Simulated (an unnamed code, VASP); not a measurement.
One calculation of SiRu, two programs

The input INCAR:

```
SYSTEM = SiRu
  ALGO = Normal
  EDIFF = 1E-8
  ENCUT = 400
  GGA = PE
  GGA_COMPAT = .False.
  ISIF = 2
  ISMEAR = -1
  LASPH = .True.
  LCHARG = .False.
  LEFG = .True.
  LREAL = .False.
  LWAVE = .False.
  NBANDS = 16
  NELM = 120
  PREC = Accurate
  SIGMA = 0.08
```

File KPOINTS:

```
k-points
0
Gamma
  12 12 12
  0 0 0
```

File POSCAR:

```
SiRu
1.0
    0.0000000000      2.3934830427      2.3934830427
    2.3934830427      0.0000000000      2.3934830427
    2.3934830427      2.3934830427      0.0000000000
Ru Si
1 1
Direct
    0.0000000000      0.0000000000      0.0000000000
    0.5000000000      0.5000000000      0.5000000000
```

Input for the unnamed code:

```yaml
crystal:
  lattice:
    - [0.0, 2.3934830427, 2.3934830427]
    - [2.3934830427, 0.0, 2.3934830427]
    - [2.3934830427, 2.3934830427, 0.0]
  atoms:
    - { symbol: Ru, position: [0.0, 0.0, 0.0] }
    - { symbol: Si, position: [0.5, 0.5, 0.5] }
kpoints:
  mp_grid: { grid: [12, 12, 12] }
scf:
  occupations: { method: fermi_dirac, width: 0.08 }
hamiltonian:
  xc: pbe
  pseudopotentials: { kind: paw }
output:
  forces: true
  stress: true
  eigenvalues: true
  efg: { contact_densities: true }
```

Alike in both runs: task electric field gradients; functional PBE; k mesh 12 × 12 × 12; occupations fermi-dirac, width 0.08 eV; no spin polarisation.

|  | VASP | unnamed code |
| --- | --- | --- |
| version | VASP 6.6.1 | unnamed code |
| potentials or method | VASP PAW PBE potentials, release 64 (Ru_pv, Si) | PAW with the unnamed code's default frozen-core files, scalar-relativistic |
| plane-wave cutoff (eV) | 400 | 420 |
| valence electrons in the cell | 18 | 20 |

|  | VASP | unnamed code | unnamed code less VASP |
| --- | --- | --- | --- |
| pressure (GPa) | 12.7 | 13.1 | +0.34 |

VASP's potentials hold 18 valence electrons a cell and the unnamed code's 20, so a difference there can come from the potentials and not from the codes.
